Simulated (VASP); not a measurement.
# Ge (Fd-3m) in VASP: single point with LDA

Aim: the single point of Ge with LDA.

Program: VASP 6.6.1. These are calculated values, not measurements. Logs are shortened: lines on timing, memory, paths and dates and some standing lists are left out, and cuts for length are marked.

## (1) The cell of the first run

The structure is cubic, space group Fd-3m (No. 227). The conventional cell has a = 5.622 Å, b = 5.622 Å, c = 5.622 Å, α = 90.00°, β = 90.00°, γ = 90.00°. Within 3.2 Å of Ge (site symmetry -43m) lie 4 Ge at 2.43 Å.

## (2) Single point, LDA

Input file INCAR:

```
ALGO = Normal
EDIFF = 1E-6
ENCUT = 500
GGA = CA
GGA_COMPAT = False
ISIF = 2
ISMEAR = 0
LASPH = True
LCHARG = False
LREAL = False
LWAVE = False
NBANDS = 21
NELM = 120
PREC = Accurate
SIGMA = 0.1
```

Input file KPOINTS:

```
k-points
0
Gamma
  12 12 12
```

Input file POSCAR:

```
Ge
1.0
    0.0000000000      2.8107739346      2.8107739346
    2.8107739346      0.0000000000      2.8107739346
    2.8107739346      2.8107739346      0.0000000000
Ge
2
Direct
    0.0000000000      0.0000000000      0.0000000000
    0.2500000000      0.2500000000      0.2500000000
```

Potentials or basis: VASP PAW LDA potentials, release 64 (Ge_d).

The run is started by

```sh
cat potpaw_LDA.64/Ge_d/POTCAR > POTCAR
mpirun -np 1 vasp_std > vasp.out
```

OUTCAR:

```text
EDIFF = 1E-6
   ENCUT = 500
   GGA = CA
   ISIF = 2
   ISMEAR = 0
   LASPH = True
   LREAL = False
   NELM = 120
   PREC = Accurate

 ion  position               nearest neighbor table
   1  0.000  0.000  0.000-   2 2.43   2 2.43   2 2.43   2 2.43
   2  0.250  0.250  0.250-   1 2.43   1 2.43   1 2.43   1 2.43

  LATTYP: Found a face centered cubic cell.
 ALAT       =     5.6215478692

  Lattice vectors:

 A1 = (   0.0000000000,   2.8107739346,   2.8107739346)
 A2 = (   2.8107739346,   0.0000000000,   2.8107739346)
 A3 = (   2.8107739346,   2.8107739346,   0.0000000000)

Analysis of symmetry for initial positions (statically):
=====================================================================
 Subroutine PRICEL returns:
 Original cell was already a primitive cell.

 Routine SETGRP: Setting up the symmetry group for a
 face centered cubic supercell.

 Subroutine GETGRP returns: Found 48 space group operations
 (whereof 24 operations were pure point group operations)
 out of a pool of 48 trial point group operations.

The static configuration has the point symmetry T_d .
 The point group associated with its full space group is O_h .

Analysis of symmetry for dynamics (positions and initial velocities):
=====================================================================
 Subroutine PRICEL returns:
 Original cell was already a primitive cell.

 Routine SETGRP: Setting up the symmetry group for a
 face centered cubic supercell.

 Subroutine GETGRP returns: Found 48 space group operations
 (whereof 24 operations were pure point group operations)
 out of a pool of 48 trial point group operations.

The dynamic configuration has the point symmetry T_d .
 The point group associated with its full space group is O_h .

 Subroutine INISYM returns: Found 48 space group operations
 (whereof 24 operations are pure point group operations),
 and found     1 'primitive' translations

----------------------------------------------------------------------------------------

                                     Primitive cell

  volume of cell :      44.4128

  direct lattice vectors                    reciprocal lattice vectors
     0.000000000  2.810773935  2.810773935    -0.177886949  0.177886949  0.177886949
     2.810773935  0.000000000  2.810773935     0.177886949 -0.177886949  0.177886949
     2.810773935  2.810773935  0.000000000     0.177886949  0.177886949 -0.177886949

  length of vectors
     3.975034619  3.975034619  3.975034619     0.308109234  0.308109234  0.308109234

  position of ions in fractional coordinates (direct lattice)
     0.000000000  0.000000000  0.000000000
     0.250000000  0.250000000  0.250000000

  ion indices of the primitive-cell ions
   primitive index   ion index
                 1           1
                 2           2

----------------------------------------------------------------------------------------

 KPOINTS: k-points

Automatic generation of k-mesh.
 Grid dimensions read from file:
 generate k-points for:   12   12   12

 Generating k-lattice:

  Cartesian coordinates                     Fractional coordinates (reciprocal lattice)
    -0.014823912  0.014823912  0.014823912     0.083333333  0.000000000  0.000000000
     0.014823912 -0.014823912  0.014823912     0.000000000  0.083333333  0.000000000
     0.014823912  0.014823912 -0.014823912     0.000000000  0.000000000  0.083333333

  Length of vectors
     0.025675769  0.025675769  0.025675769

  Shift w.r.t. Gamma in fractional coordinates (k-lattice)
     0.000000000  0.000000000  0.000000000

 Subroutine IBZKPT returns following result:
 ===========================================

 Found     72 irreducible k-points:

 Following reciprocal coordinates:
            Coordinates               Weight
  0.000000  0.000000  0.000000      1.000000
  0.083333  0.000000  0.000000      8.000000
  0.166667  0.000000  0.000000      8.000000
  0.250000  0.000000  0.000000      8.000000
  0.333333  0.000000  0.000000      8.000000
  0.416667  0.000000  0.000000      8.000000
[... 16 lines left out ...]
  0.500000  0.166667  0.000000     24.000000
 -0.416667  0.166667  0.000000     24.000000
 [... further k-points ...]
   k-points           NKPTS =     72   k-points in BZ     NKDIM =     72   number of bands    NBANDS=     21
   number of dos      NEDOS =    301   number of ions     NIONS =      2
   total plane-waves  NPLWV =  27000
   dimension x,y,z NGX =    30 NGY =   30 NGZ =   30
   dimension x,y,z NGXF=    60 NGYF=   60 NGZF=   60
   ions per type =               2
   NGX,Y,Z   is equivalent  to a cutoff of  12.55, 12.55, 12.55 a.u.
   NGXF,Y,Z  is equivalent  to a cutoff of  25.09, 25.09, 25.09 a.u.
 SYSTEM =  unknown system
   PREC   = accura    normal or accurate (medium, high low for compatibility)
   ISTART =      0    job   : 0-new  1-cont  2-samecut
   ICHARG =      2    charge: 1-file 2-atom 10-const
   ISPIN  =      1    spin polarized calculation?
   LNONCOLLINEAR =      F non collinear calculations
   LSORBIT =      F    spin-orbit coupling
   LASPH  =      T    aspherical Exc in radial PAW
   ENCUT  =  500.0 eV  36.75 Ry    6.06 a.u.   7.25  7.25  7.25*2*pi/ulx,y,z
   NELM   =    120;   NELMIN=  2; NELMDL= -5     # of ELM steps
   EDIFF  = 0.1E-05   stopping-criterion for ELM
   LREAL  =      F    real-space projection
   EDIFFG = 0.1E-04   stopping-criterion for IOM
   NSW    =      0    number of steps for IOM
   IBRION =     -1    ionic relax: 0-MD 1-quasi-New 2-CG
   NFREE  =      0    steps in history (QN), initial steepest desc. (CG)
   ISIF   =      2    stress and relaxation
   ISYM   =      2    0-nonsym 1-usesym 2-fastsym
   POTIM  = 0.5000    time-step for ionic-motion
   TEBEG  =    0.0;   TEEND  =   0.0 temperature during run
   PSTRESS=    0.0 pullay stress
   NELECT =      28.0000    total number of electrons
   NUPDOWN=      -1.0000    fix difference up-down
   EMIN   =  10.00;   EMAX   =-10.00  energy-range for DOS
   EFERMI =   0.00;   METHOD = LEGACY
   ISMEAR =     0;   SIGMA  =   0.10  broadening in eV -4-tet -1-fermi 0-gaus
   EFERMI_NEDOS =   21; number of points for ismear=-14 and -15
   IALGO  =     38    algorithm
   IMIX   =      4    mixing-type and parameters
     AMIX     =   0.40;   BMIX     =  1.00
     AMIX_MAG =   1.60;   BMIX_MAG =  1.00
  volume/ion in A,a.u.               =      22.21       149.86
  Fermi-wavevector in a.u.,A,eV,Ry     =   1.403756  2.652714 26.810697  1.970531
  Thomas-Fermi vector in A             =   2.526386
   LORBIT       =      0    0 simple, 1 ext, 2 COOP (PROOUT), +10 PAW based schemes
   GGA     = CA    functional components
   LHFCALC =     F    Hartree Fock is set to
   AEXX    =    0.0000 exact exchange contribution
   IVDW    =     0    specifies the selected vdW correction
   LEPSILON=     F    determine dielectric tensor
   LRPA    =     F    only Hartree local field effects (RPA)
 non-spin polarized calculation
 Gauss-broadening in eV      SIGMA  =   0.10
  energy-cutoff  :      500.00
  volume of cell :       44.41
 maximum number of plane-waves:      1158
 NGX is ok and might be reduce to    30

 number of electron      28.0000032 magnetization

 Free energy of the ion-electron system (eV)
  ---------------------------------------------------
  ext. energy  EPLUGINS =         0.00000000
  ---------------------------------------------------
  free energy    TOTEN  =       -10.39085754 eV

  energy without entropy =      -10.39063992  energy(sigma->0) =      -10.39074873

 E-fermi :   4.9463     XC(G=0): -10.3796

 val. band max:        4.9459969695   @ k =   0.0000   0.0000   0.0000
 cond. band min:       5.0386926395   @ k =   0.5000   0.0000   0.0000
 fundamental gap:      0.0926956700
 Fermi energy:         4.9462989942

 k-point     1 :       0.0000    0.0000    0.0000
  band No.  band energies     occupation
      1     -20.0551      2.00000
      2     -20.0551      2.00000
      3     -20.0551      2.00000
      4     -20.0168      2.00000
      5     -20.0168      2.00000
      6     -19.7955      2.00000
[... 13 lines left out ...]
     20      14.5162      0.00000
     21      14.5162      0.00000

 k-point     2 :       0.0833    0.0000    0.0000
  band No.  band energies     occupation
      1     -20.0596      2.00000
      2     -20.0596      2.00000
      3     -20.0539      2.00000
      4     -20.0107      2.00000
      5     -20.0107      2.00000
      6     -19.8024      2.00000
[... 13 lines left out ...]
     20      13.8879      0.00000
     21      13.8879      0.00000

 k-point     3 :       0.1667    0.0000    0.0000
  band No.  band energies     occupation
      1     -20.0676      2.00000
      2     -20.0676      2.00000
      3     -20.0506      2.00000
      4     -19.9985      2.00000
      5     -19.9985      2.00000
      6     -19.8130      2.00000
[... 13 lines left out ...]
     20      13.3023      0.00000
     21      13.3023      0.00000

 k-point     4 :       0.2500    0.0000    0.0000
  band No.  band energies     occupation
      1     -20.0742      2.00000
      2     -20.0742      2.00000
      3     -20.0460      2.00000
      4     -19.9867      2.00000
      5     -19.9867      2.00000
      6     -19.8220      2.00000
[... 13 lines left out ...]
     20      13.2796      0.00000
     21      13.2796      0.00000

 k-point     5 :       0.3333    0.0000    0.0000
  band No.  band energies     occupation
      1     -20.0782      2.00000
      2     -20.0782      2.00000
      3     -20.0414      2.00000
      4     -19.9784      2.00000
      5     -19.9784      2.00000
      6     -19.8278      2.00000
[... 13 lines left out ...]
     20      13.9338      0.00000
     21      13.9338      0.00000
[... 382 lines left out ...]
     20      14.5772      0.00000
     21      15.2845      0.00000

 k-point    22 :       0.4167    0.1667    0.0000
  band No.  band energies     occupation
      1     -20.0940      2.00000
      2     -20.0806      2.00000
      3     -20.0306      2.00000
      4     -19.9679      2.00000
      5     -19.9461      2.00000
      6     -19.8774      2.00000
[... 13 lines left out ...]
     20      15.1773      0.00000
     21      16.1654      0.00000

 k-point    23 :       0.5000    0.1667    0.0000
  band No.  band energies     occupation
      1     -20.0982      2.00000
      2     -20.0844      2.00000
      3     -20.0192      2.00000
      4     -19.9586      2.00000
      5     -19.9499      2.00000
      6     -19.8700      2.00000
[... 13 lines left out ...]
     20      15.9397      0.00000
     21      16.2210      0.00000

 k-point    24 :      -0.4167    0.1667    0.0000
  band No.  band energies     occupation
      1     -20.0984      2.00000
      2     -20.0870      2.00000
      3     -20.0132      2.00000
      4     -19.9597      2.00000
      5     -19.9519      2.00000
      6     -19.8558      2.00000
[... 13 lines left out ...]
     20      14.6466      0.00000
     21      15.2288      0.00000

 [... further k-points ...]

------------------------ aborting loop because EDIFF is reached ----------------------------------------

  FORCE on cell =-STRESS in cart. coord.  units (eV):
  Direction    XX          YY          ZZ          XY          YZ          ZX
  --------------------------------------------------------------------------------------
  -------------------------------------------------------------------------------------
  Total        0.0428541      0.0428541      0.0428541      0.0000000     -0.0000000      0.0000000
  in kB        1.5459507      1.5459507      1.5459507      0.0000000     -0.0000000      0.0000000
  external PRESSURE =       1.5459507 kB  Pullay stress =       0.0000000 kB

 VOLUME and BASIS-vectors are now :
 -----------------------------------------------------------------------------
  energy-cutoff  :      500.00
  volume of cell :       44.41
      direct lattice vectors                 reciprocal lattice vectors
     0.000000000  2.810773935  2.810773935    -0.177886949  0.177886949  0.177886949
     2.810773935  0.000000000  2.810773935     0.177886949 -0.177886949  0.177886949
     2.810773935  2.810773935  0.000000000     0.177886949  0.177886949 -0.177886949

 POSITION                                       TOTAL-FORCE (eV/Angst)
 -----------------------------------------------------------------------------------
      0.00000      0.00000      0.00000        -0.000000     -0.000000     -0.000000
      1.40539      1.40539      1.40539         0.000000      0.000000      0.000000
 -----------------------------------------------------------------------------------
    total drift:                                0.000000     -0.000000      0.000000

  FREE ENERGIE OF THE ION-ELECTRON SYSTEM (eV)
  ---------------------------------------------------
  free  energy   TOTEN  =       -10.3908575358 eV

  energy  without entropy=      -10.3906399159  energy(sigma->0) =      -10.39074873
```

Wall time 39 s (1 thread of Intel Xeon 8481C, shared host); peak memory 0.18 GiB.

What came out:

* Free energy: -10.3909 eV
* Pressure: 0.2 GPa
* Band gap on the k mesh: 0.03 eV

A k mesh can miss the band edges.

The gap in the log of VASP goes by the Fermi energy; the results here count the filled bands.